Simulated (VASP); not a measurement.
# InP (Imm2) in VASP: a series of runs

InP is run at these levels: LDA; tasks: single point.

Program: VASP 6.6.1. These are calculated values, not measurements. Logs are shortened: lines on timing, memory, paths and dates and some standing lists are left out, and cuts for length are marked.

### Step 1. The cell of the first run

Symmetry: Imm2, No. 44, orthorhombic system. Conventional cell: a = 4.041 Å, b = 4.217 Å, c = 5.715 Å, α = 90.00°, β = 90.00°, γ = 90.00°. In (site symmetry mm2) has 4 P at 2.47 to 2.55 Å within 3.3 Å. P (site symmetry mm2) has 4 In at 2.47 to 2.55 Å within 3.3 Å.

### Step 2. Single point, LDA

Input file INCAR:

```
SYSTEM = InP
PREC     = Accurate       ! precision mode
ENCUT    = 500            ! plane-wave cutoff, eV
EDIFF    = 1E-6           ! SCF threshold, eV
ISMEAR   = 0              ! smearing method
SIGMA    = 0.1            ! smearing width, eV
LREAL    = .FALSE.        ! projectors in reciprocal space
LASPH    = .TRUE.         ! aspherical terms in the spheres
NELM     = 120            ! most SCF steps
ALGO     = Normal         ! electronic algorithm
ISIF     = 2              ! what is computed and relaxed
LWAVE    = .FALSE.        ! write WAVECAR
LCHARG   = .TRUE.         ! write CHGCAR
LELF     = .TRUE.         ! ELF
LVHAR    = .TRUE.       
NBANDS   = 26             ! bands
GGA_COMPAT= .FALSE.
```

Input file KPOINTS:

```
Automatic mesh
0
G
  4 4 4
  0 0 0
```

Input file POSCAR:

```
InP
1.0
    4.0412489281      0.0000000000      0.0000000000
    0.0000000000      5.7151890430      0.0000000000
    0.0000000000      0.0000000000      4.2172247553
In P
2 2
Direct
    0.0000000000      0.0000000000      0.0000000000
    0.5000000000      0.5000000000      0.5000000000
    0.0000000000      0.2500000000      0.5000000000
    0.5000000000      0.7500000000      0.0000000000
```

Potentials or basis: VASP PAW LDA potentials, release 64 (In_d, P).

Launch:

```console
> cat potpaw_LDA.64/In_d/POTCAR potpaw_LDA.64/P/POTCAR > POTCAR
> mpirun -np 1 vasp_std > vasp.out
```

OUTCAR:

```text
SYSTEM = InP
   PREC = Accurate
   ENCUT = 500
   EDIFF = 1E-6
   ISMEAR = 0
   LREAL = .FALSE.
   LASPH = .TRUE.
   NELM = 120
   ISIF = 2

 ion  position               nearest neighbor table
   1  0.000  0.000  0.000-   4 2.47   4 2.47   3 2.55   3 2.55
   2  0.500  0.500  0.500-   3 2.47   3 2.47   4 2.55   4 2.55
   3  0.000  0.250  0.500-   2 2.47   2 2.47   1 2.55   1 2.55
   4  0.500  0.750  0.000-   1 2.47   1 2.47   2 2.55   2 2.55

  LATTYP: Found a simple orthorhombic cell.
 ALAT       =     4.0412489281
 B/A-ratio  =     1.0435449116
 C/A-ratio  =     1.4142135624

  Lattice vectors:

 A1 = (  -4.0412489281,   0.0000000000,   0.0000000000)
 A2 = (   0.0000000000,   0.0000000000,   4.2172247553)
 A3 = (   0.0000000000,   5.7151890430,   0.0000000000)

Analysis of symmetry for initial positions (statically):
=====================================================================
 Subroutine PRICEL returns following result:

  LATTYP: Found a body centered orthorhombic cell.
 ALAT       =     4.0412489281
 B/A-ratio  =     1.0435449116
 C/A-ratio  =     1.4142135624

  Lattice vectors:

 A1 = (   2.0206244640,   2.8575945215,   2.1086123777)
 A2 = (  -2.0206244640,   2.8575945215,  -2.1086123777)
 A3 = (  -2.0206244640,  -2.8575945215,   2.1086123776)

   2 primitive cells build up your supercell.

 Routine SETGRP: Setting up the symmetry group for a
 simple orthorhombic supercell.

 Subroutine GETGRP returns: Found  4 space group operations
 (whereof  4 operations were pure point group operations)
 out of a pool of  8 trial point group operations.

The static configuration has the point symmetry C_2v.

Analysis of symmetry for dynamics (positions and initial velocities):
=====================================================================
 Subroutine PRICEL returns following result:

  LATTYP: Found a body centered orthorhombic cell.
 ALAT       =     4.0412489281
 B/A-ratio  =     1.0435449116
 C/A-ratio  =     1.4142135624

  Lattice vectors:

 A1 = (   2.0206244640,   2.8575945215,   2.1086123777)
 A2 = (  -2.0206244640,   2.8575945215,  -2.1086123777)
 A3 = (  -2.0206244640,  -2.8575945215,   2.1086123776)

   2 primitive cells build up your supercell.

 Routine SETGRP: Setting up the symmetry group for a
 simple orthorhombic supercell.

 Subroutine GETGRP returns: Found  4 space group operations
 (whereof  4 operations were pure point group operations)
 out of a pool of  8 trial point group operations.

The dynamic configuration has the point symmetry C_2v.

 Subroutine INISYM returns: Found  4 space group operations
 (whereof  4 operations are pure point group operations),
 and found     2 'primitive' translations

----------------------------------------------------------------------------------------

                                     Primitive cell

  volume of cell :      48.7016

  direct lattice vectors                    reciprocal lattice vectors
     2.020624464  2.857594521  2.108612378    -0.000000000  0.174972340  0.237122766
    -2.020624464  2.857594521 -2.108612378    -0.247448256  0.174972340  0.000000000
    -2.020624464 -2.857594521  2.108612378    -0.247448256  0.000000000  0.237122766

  length of vectors
     4.085953479  4.085953479  4.085953479     0.294690560  0.303060983  0.342721236

  position of ions in fractional coordinates (direct lattice)
     0.000000000  0.000000000  0.000000000
     0.750000000  0.250000000  0.500000000

  ion indices of the primitive-cell ions
   primitive index   ion index
                 1           1
                 2           3

----------------------------------------------------------------------------------------

 KPOINTS: Automatic mesh

Automatic generation of k-mesh.
 Grid dimensions read from file:
 generate k-points for:    4    4    4

 Generating k-lattice:

  Cartesian coordinates                     Fractional coordinates (reciprocal lattice)
     0.061862064  0.000000000  0.000000000     0.250000000  0.000000000  0.000000000
     0.000000000  0.043743085  0.000000000     0.000000000  0.250000000  0.000000000
     0.000000000  0.000000000  0.059280692     0.000000000  0.000000000  0.250000000

  Length of vectors
     0.061862064  0.043743085  0.059280692

  Shift w.r.t. Gamma in fractional coordinates (k-lattice)
     0.000000000  0.000000000  0.000000000

 Subroutine IBZKPT returns following result:
 ===========================================

 Found     27 irreducible k-points:

 Following reciprocal coordinates:
            Coordinates               Weight
  0.000000  0.000000  0.000000      1.000000
  0.250000  0.000000  0.000000      2.000000
  0.500000  0.000000  0.000000      1.000000
  0.000000  0.250000  0.000000      2.000000
  0.250000  0.250000  0.000000      4.000000
  0.500000  0.250000  0.000000      2.000000
[... 16 lines left out ...]
  0.250000  0.250000  0.500000      4.000000
  0.500000  0.250000  0.500000      2.000000
 [... further k-points ...]
   k-points           NKPTS =     27   k-points in BZ     NKDIM =     27   number of bands    NBANDS=     26
   number of dos      NEDOS =    301   number of ions     NIONS =      4
   total plane-waves  NPLWV =  40320
   dimension x,y,z NGX =    30 NGY =   42 NGZ =   32
   dimension x,y,z NGXF=    60 NGYF=   84 NGZF=   64
   ions per type =               2   2
   NGX,Y,Z   is equivalent  to a cutoff of  12.34, 12.22, 12.61 a.u.
   NGXF,Y,Z  is equivalent  to a cutoff of  24.68, 24.43, 25.23 a.u.
 SYSTEM =  InP
   PREC   = accura    normal or accurate (medium, high low for compatibility)
   ISTART =      0    job   : 0-new  1-cont  2-samecut
   ICHARG =      2    charge: 1-file 2-atom 10-const
   ISPIN  =      1    spin polarized calculation?
   LNONCOLLINEAR =      F non collinear calculations
   LSORBIT =      F    spin-orbit coupling
   LASPH  =      T    aspherical Exc in radial PAW
   ENCUT  =  500.0 eV  36.75 Ry    6.06 a.u.   7.37 10.42  7.69*2*pi/ulx,y,z
   NELM   =    120;   NELMIN=  2; NELMDL= -5     # of ELM steps
   EDIFF  = 0.1E-05   stopping-criterion for ELM
   LREAL  =      F    real-space projection
   EDIFFG = 0.1E-04   stopping-criterion for IOM
   NSW    =      0    number of steps for IOM
   IBRION =     -1    ionic relax: 0-MD 1-quasi-New 2-CG
   NFREE  =      0    steps in history (QN), initial steepest desc. (CG)
   ISIF   =      2    stress and relaxation
   ISYM   =      2    0-nonsym 1-usesym 2-fastsym
   POTIM  = 0.5000    time-step for ionic-motion
   TEBEG  =    0.0;   TEEND  =   0.0 temperature during run
   PSTRESS=    0.0 pullay stress
   NELECT =      36.0000    total number of electrons
   NUPDOWN=      -1.0000    fix difference up-down
   EMIN   =  10.00;   EMAX   =-10.00  energy-range for DOS
   EFERMI =   0.00;   METHOD = LEGACY
   ISMEAR =     0;   SIGMA  =   0.10  broadening in eV -4-tet -1-fermi 0-gaus
   EFERMI_NEDOS =   21; number of points for ismear=-14 and -15
   IALGO  =     38    algorithm
   IMIX   =      4    mixing-type and parameters
     AMIX     =   0.40;   BMIX     =  1.00
     AMIX_MAG =   1.60;   BMIX_MAG =  1.00
  volume/ion in A,a.u.               =      24.35       164.33
  Fermi-wavevector in a.u.,A,eV,Ry     =   1.174856  2.220156 18.779943  1.380287
  Thomas-Fermi vector in A             =   2.311246
   LORBIT       =      0    0 simple, 1 ext, 2 COOP (PROOUT), +10 PAW based schemes
   GGA     = CA    functional components
   LHFCALC =     F    Hartree Fock is set to
   AEXX    =    0.0000 exact exchange contribution
   IVDW    =     0    specifies the selected vdW correction
   LEPSILON=     F    determine dielectric tensor
   LRPA    =     F    only Hartree local field effects (RPA)
 non-spin polarized calculation
 Gauss-broadening in eV      SIGMA  =   0.10
  energy-cutoff  :      500.00
  volume of cell :       97.40
 maximum number of plane-waves:      2499
 NGX is ok and might be reduce to    30
   NGX = 15   NGY = 21   NGZ = 15

 number of electron      35.9999987 magnetization

 Free energy of the ion-electron system (eV)
  ---------------------------------------------------
  ext. energy  EPLUGINS =         0.00000000
  ---------------------------------------------------
  free energy    TOTEN  =       -19.21525636 eV

  energy without entropy =      -19.21525619  energy(sigma->0) =      -19.21525627

 E-fermi :   5.7482     XC(G=0):  -9.7500

 val. band max:        5.4381767214   @ k =   0.0000   0.0000   0.0000
 cond. band min:       6.0530946421   @ k =   0.0000   0.0000   0.0000
 fundamental gap:      0.6149179208
 Fermi energy:         5.7481500660

 k-point     1 :       0.0000    0.0000    0.0000
  band No.  band energies     occupation
      1      -9.0931      2.00000
      2      -8.9027      2.00000
      3      -8.8819      2.00000
      4      -8.8760      2.00000
      5      -8.7890      2.00000
      6      -8.7826      2.00000
[... 18 lines left out ...]
     25      13.8381      0.00000
     26      14.7391      0.00000

 k-point     2 :       0.2500    0.0000    0.0000
  band No.  band energies     occupation
      1      -9.0646      2.00000
      2      -8.9619      2.00000
      3      -8.8563      2.00000
      4      -8.8479      2.00000
      5      -8.8171      2.00000
      6      -8.7658      2.00000
[... 18 lines left out ...]
     25      12.7613      0.00000
     26      12.8590      0.00000

 k-point     3 :       0.5000    0.0000    0.0000
  band No.  band energies     occupation
      1      -9.0315      2.00000
      2      -9.0315      2.00000
      3      -8.8286      2.00000
      4      -8.8286      2.00000
      5      -8.8104      2.00000
      6      -8.8104      2.00000
[... 18 lines left out ...]
     25      10.8536      0.00000
     26      10.8536      0.00000

 k-point     4 :       0.0000    0.2500    0.0000
  band No.  band energies     occupation
      1      -9.0673      2.00000
      2      -8.9199      2.00000
      3      -8.8868      2.00000
      4      -8.8582      2.00000
      5      -8.8065      2.00000
      6      -8.7719      2.00000
[... 18 lines left out ...]
     25      13.2725      0.00000
     26      13.5594      0.00000

 k-point     5 :       0.2500    0.2500    0.0000
  band No.  band energies     occupation
      1      -9.0494      2.00000
      2      -8.9743      2.00000
      3      -8.8529      2.00000
      4      -8.8482      2.00000
      5      -8.8275      2.00000
      6      -8.7864      2.00000
[... 18 lines left out ...]
     25      11.5306      0.00000
     26      11.8388      0.00000

 k-point     6 :       0.5000    0.2500    0.0000
  band No.  band energies     occupation
      1      -9.0364      2.00000
      2      -9.0364      2.00000
      3      -8.8308      2.00000
      4      -8.8308      2.00000
      5      -8.8222      2.00000
      6      -8.8222      2.00000
[... 427 lines left out ...]
 k-point    21 :       0.5000    0.0000    0.5000
  band No.  band energies     occupation
      1      -9.0960      2.00000
      2      -9.0960      2.00000
      3      -8.7723      2.00000
      4      -8.7723      2.00000
      5      -8.7666      2.00000
      6      -8.7666      2.00000
[... 18 lines left out ...]
     25      15.0087      0.00000
     26      15.0182      0.00000

 k-point    22 :       0.0000    0.2500    0.5000
  band No.  band energies     occupation
      1      -9.0050      2.00000
      2      -9.0050      2.00000
      3      -8.8525      2.00000
      4      -8.8525      2.00000
      5      -8.8352      2.00000
      6      -8.8352      2.00000
[... 18 lines left out ...]
     25      12.2176      0.00000
     26      12.2176      0.00000

 k-point    23 :       0.2500    0.2500    0.5000
  band No.  band energies     occupation
      1      -9.0413      2.00000
      2      -9.0413      2.00000
      3      -8.8218      2.00000
      4      -8.8218      2.00000
      5      -8.8000      2.00000
      6      -8.8000      2.00000
[... 18 lines left out ...]
     25      12.0923      0.00000
     26      12.0923      0.00000

 k-point    24 :       0.5000    0.2500    0.5000
  band No.  band energies     occupation
      1      -9.0794      2.00000
      2      -9.0794      2.00000
      3      -8.7870      2.00000
      4      -8.7870      2.00000
      5      -8.7758      2.00000
      6      -8.7758      2.00000
[... 18 lines left out ...]
     25      13.2061      0.00000
     26      13.2061      0.00000

 [... further k-points ...]

------------------------ aborting loop because EDIFF is reached ----------------------------------------

  FORCE on cell =-STRESS in cart. coord.  units (eV):
  Direction    XX          YY          ZZ          XY          YZ          ZX
  --------------------------------------------------------------------------------------
  -------------------------------------------------------------------------------------
  Total        2.7738196      0.9176866     -1.2146281      0.0000000      0.0000000      0.0000000
  in kB       45.6263617     15.0949627    -19.9793310      0.0000000      0.0000000      0.0000000
  external PRESSURE =      13.5806645 kB  Pullay stress =       0.0000000 kB

 VOLUME and BASIS-vectors are now :
 -----------------------------------------------------------------------------
  energy-cutoff  :      500.00
  volume of cell :       97.40
      direct lattice vectors                 reciprocal lattice vectors
     4.041248928  0.000000000  0.000000000     0.247448256  0.000000000  0.000000000
     0.000000000  5.715189043  0.000000000     0.000000000  0.174972340  0.000000000
     0.000000000  0.000000000  4.217224755     0.000000000  0.000000000  0.237122766

 POSITION                                       TOTAL-FORCE (eV/Angst)
 -----------------------------------------------------------------------------------
      0.00000      0.00000      0.00000        -0.000000      0.381927      0.000000
      2.02062      2.85759      2.10861         0.000000      0.381927     -0.000000
      0.00000      1.42880      2.10861        -0.000000     -0.381927      0.000000
      2.02062      4.28639      0.00000        -0.000000     -0.381927      0.000000
 -----------------------------------------------------------------------------------
    total drift:                                0.000000      0.000231      0.000000

  FREE ENERGIE OF THE ION-ELECTRON SYSTEM (eV)
  ---------------------------------------------------
  free  energy   TOTEN  =       -19.2152563554 eV

  energy  without entropy=      -19.2152561919  energy(sigma->0) =      -19.21525627
```

It took 93 s on 1 thread of Intel Xeon 8259CL, shared host; peak memory 0.19 GiB.

Results:

| Property | Result |
| --- | --- |
| Free energy | -19.2153 eV |
| Pressure | 1.4 GPa |
| Largest force | 0.382 eV/Å |
| Band gap on the k mesh | 0.61 eV |

Forces on the atoms (eV/Å):
```
In   0.000  0.382  0.000
In   0.000  0.382  0.000
P    0.000 -0.382  0.000
P    0.000 -0.382  0.000
```

Levels at points of the mesh, in eV from the valence-band top:
| k point | band 15 | band 16 | band 17 | band 18 | band 19 | band 20 | band 21 | band 22 |
| --- | --- | --- | --- | --- | --- | --- | --- | --- |
| (0.00, 0.00, 0.00) | -2.40 | -0.13 | -0.01 | 0.00 | 0.61 | 1.31 | 2.05 | 3.65 |
| (0.50, 0.00, 0.00) | -2.97 | -2.97 | -1.30 | -1.30 | 2.60 | 2.60 | 4.89 | 4.89 |
| (0.00, 0.50, 0.00) | -1.77 | -1.77 | -1.46 | -1.46 | 2.13 | 2.13 | 3.08 | 3.08 |
| (0.50, 0.50, 0.00) | -1.23 | -1.23 | -1.11 | -1.11 | 1.19 | 1.19 | 4.36 | 4.36 |
| (0.00, 0.00, 0.50) | -3.04 | -3.04 | -1.13 | -1.13 | 3.01 | 3.01 | 4.92 | 4.92 |
| (0.50, 0.00, 0.50) | -2.49 | -2.49 | -2.46 | -2.46 | 1.53 | 1.53 | 2.13 | 2.13 |
| (0.00, 0.50, 0.50) | -1.06 | -1.06 | -0.93 | -0.93 | 1.50 | 1.50 | 4.65 | 4.65 |
| (0.50, 0.50, 0.50) | -3.19 | -3.19 | -3.18 | -3.18 | 4.22 | 4.22 | 4.47 | 4.47 |

Caveat: the stress differs along the axes, from -2 to 5 GPa; semilocal functionals underestimate gaps, and a narrow one can read as zero; spin-orbit coupling is left out, which moves the levels of the heavy elements.

### Step 3. Single point, LDA

This run uses another cell than the first one, of 24.15 Å³/atom.

Input file INCAR:

```
PREC = Accurate
ENCUT = 500
EDIFF = 1E-6
ISMEAR = 0
SIGMA = 0.02
LREAL = F
LASPH = T
NELM = 120
ALGO = Normal
ISIF = 2
LWAVE = F
LCHARG = T
LELF = T
LVHAR = T
NBANDS = 26
GGA_COMPAT = F
```

Input file KPOINTS:

```
Automatic mesh
0
Gamma
  10 6 8
```

Input file POSCAR:

```
InP
1.0
    4.0412489281      0.0000000000      0.0000000000
    0.0000000000      5.7151890430      0.0000000000
    0.0000000000      0.0000000000      4.1830615644
In P
2 2
Direct
    0.0000000000      0.0032569023      0.0000000000
    0.5000000000      0.5032569023      0.5000000000
    0.0000000000      0.2467430977      0.5000000000
    0.5000000000      0.7467430977      0.0000000000
```

Potentials or basis: VASP PAW LDA potentials, release 64 (In_d, P).

Launch:

```console
> cat potpaw_LDA.64/In_d/POTCAR potpaw_LDA.64/P/POTCAR > POTCAR
> mpirun -np 1 vasp_std > vasp.out
```

Run time: 6.2 min. Hardware: 1 thread of Intel Xeon 8259CL, shared host; peak memory 0.33 GiB.

The run converged. Its results:

```yaml
Free_energy: -19.3161 eV
Pressure: 1.7 GPa
Band_gap_on_the_k_mesh: 0.61 eV
```

Stress tensor (GPa, compression positive):
```
 3.07  0.00  0.00
 0.00  2.19  0.00
 0.00  0.00 -0.03
```

Levels at points of the mesh, in eV from the valence-band top:
| k point | band 16 | band 17 | band 18 | band 19 | band 20 | band 21 |
| --- | --- | --- | --- | --- | --- | --- |
| (0.00, 0.00, 0.00) | -0.24 | -0.05 | 0.00 | 0.61 | 1.25 | 2.04 |
| (0.50, 0.00, 0.00) | -3.06 | -1.40 | -1.40 | 2.57 | 2.57 | 4.84 |
| (0.00, 0.50, 0.00) | -1.84 | -1.50 | -1.50 | 2.07 | 2.07 | 3.07 |
| (0.50, 0.50, 0.00) | -1.34 | -1.10 | -1.10 | 1.16 | 1.16 | 4.45 |
| (0.00, 0.00, 0.50) | -3.13 | -1.13 | -1.13 | 3.02 | 3.02 | 4.92 |
| (0.50, 0.00, 0.50) | -2.56 | -2.55 | -2.55 | 1.46 | 1.46 | 2.08 |
| (0.00, 0.50, 0.50) | -1.08 | -1.06 | -1.06 | 1.49 | 1.49 | 4.67 |
| (0.50, 0.50, 0.50) | -3.27 | -3.26 | -3.26 | 4.16 | 4.16 | 4.44 |

Caveat: semilocal functionals underestimate gaps, and a narrow one can read as zero; spin-orbit coupling is left out, which moves the levels of the heavy elements.

(Continued in part 2 of 2.)
